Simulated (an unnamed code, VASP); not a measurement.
## One calculation of Nb, two programs

```
Nb
1.0
     5.29000    0.00000    0.00000
     0.00000    5.29000    0.00000
     0.00000    0.00000    5.29000
Nb
8
Direct
  0.50000 0.50000 0.50000
  0.00000 0.00000 0.00000
  0.25000 0.00000 0.50000
  0.50000 0.25000 0.00000
  0.50000 0.75000 0.00000
  0.75000 0.00000 0.50000
  0.00000 0.50000 0.75000
  0.00000 0.50000 0.25000
```

Alike in both runs: task single point; functional PBEsol; k mesh 4 × 4 × 4; occupations gaussian, width 0.1 eV; no spin polarisation.

```csv
,VASP,unnamed code
version,VASP 6.6.1,unnamed code
potentials or method,"VASP PAW PBE potentials, release 64 (Nb_sv)","scalar-relativistic, plane waves, PAW"
plane-wave cutoff (eV),520,420
valence electrons in the cell,104,104
```

VASP gave:

```
gap on the k mesh at the Fermi level (eV) : none
pressure (GPa)                            : -5.2
```

Which values does the unnamed code return?

gap on the k mesh at the Fermi level (eV): none; pressure (GPa): -5.0.

VASP's potentials were made for PBE, not for PBEsol. A gap of «none» marks a metal or a gap that the smearing closes.
